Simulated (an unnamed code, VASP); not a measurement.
## Two plane-wave programs on CO2

INCAR

```
SYSTEM = CO2
PREC = Accurate ; ENCUT = 600
EDIFF = 1E-6 ; ISMEAR = 0
SIGMA = 0.1 ; LREAL = .FALSE.
LASPH = .TRUE. ; NELM = 80
ALGO = Normal ; ISIF = 3
LWAVE = .FALSE. ; LCHARG = .FALSE.
GGA = PE ; IBRION = 2
NSW = 100 ; EDIFFG = -0.015
```

Contents of KPOINTS:

```
Automatic mesh
0
G
  8 8 2
  0 0 0
```

The input POSCAR:

```
CO2
1.0
    2.3326747749     -0.0397006655     -0.0058268553
   -0.0397006655      2.3165244460     -0.0021153167
   -0.0262412615     -0.0095263357     10.5529209875
C O
2 4
Direct
   -0.0030313406     -0.0520407628      0.0164261227
    0.5219322003      0.4985971150      0.5108786253
    0.9533013090      0.4250510513      0.0576194988
    0.0655046922      0.5190642099      0.5849010222
    0.4072145866      0.0784493027      0.4259765051
    0.5550785527      1.0308790840      0.9041982259
```

Input for the unnamed code:

```yaml
crystal:
  lattice:
    - [2.3326747749, -0.0397006655, -0.0058268553]
    - [-0.0397006655, 2.316524446, -0.0021153167]
    - [-0.0262412615, -0.0095263357, 10.5529209875]
  atoms:
    - { symbol: C, position: [-0.0030313406, -0.0520407628, 0.0164261227] }
    - { symbol: C, position: [0.5219322003, 0.498597115, 0.5108786253] }
    - { symbol: O, position: [0.953301309, 0.4250510513, 0.0576194988] }
    - { symbol: O, position: [0.0655046922, 0.5190642099, 0.5849010222] }
    - { symbol: O, position: [0.4072145866, 0.0784493027, 0.4259765051] }
    - { symbol: O, position: [0.5550785527, 1.030879084, 0.9041982259] }
basis:
  ecutwfc: 420
kpoints:
  mp_grid: { grid: [8, 8, 2] }
hamiltonian:
  xc: pbe
scf:
  occupations: { method: gaussian, width: 0.1 }
output:
  forces: true
  stress: true
  eigenvalues: true
relax:
  adjacent_minimum: "off"
  f_tol: 0.015
  max_steps: 120
  cell: { stress_tol: 0.15 }
```

Change from the starting cell: tetragonal zirconia type (P4_2/nmc, No. 137); cell x1, atoms moved at random (sigma 0.15 Å) and cell strained at random (1.5 %), then relaxed without symmetry.

Alike in both runs: task relaxation of cell and atoms; functional PBE; k mesh 8 × 8 × 2; occupations gaussian, width 0.1 eV; no spin polarisation.

|  | VASP | unnamed code |
| --- | --- | --- |
| version | VASP 6.6.1 | unnamed code |
| potentials or method | VASP PAW PBE potentials, release 64 (C, O) | scalar-relativistic, plane waves, PAW |
| plane-wave cutoff (eV) | 600 | 420 |
| valence electrons in the cell | 32 | 32 |

|  | VASP | unnamed code | unnamed code less VASP |
| --- | --- | --- | --- |
| gap on the k mesh at the Fermi level, each at its own relaxed structure (eV) | 3.87 | 3.93 | +0.060 |
| relaxed volume (Å³/atom) | 8.72 | 9.64 | +0.922 |
| relaxed length of the cell vector where the two differ most in proportion (Å) | 9.570 | 10.616 | +1.0466 |

One of these differences is far larger than is usual between the two programs; its cause wasn't traced.

Noted on VASP's run: the standard files for N, O and F lose accuracy on very short bonds.

Run times:

- unnamed code: 80 s of wall time on 1 thread of an Intel Xeon Platinum 8488C (Sapphire Rapids), started by `dft run input.yaml --threads 1 --pin off --max-ram 2560MiB --backend cpu --events-out ev --progress --plain --runs-dir out`.

Each run was timed once on a shared host, so it is rough. The unnamed code's time covers its whole relaxation, of 10 steps. The unnamed code was a development build.
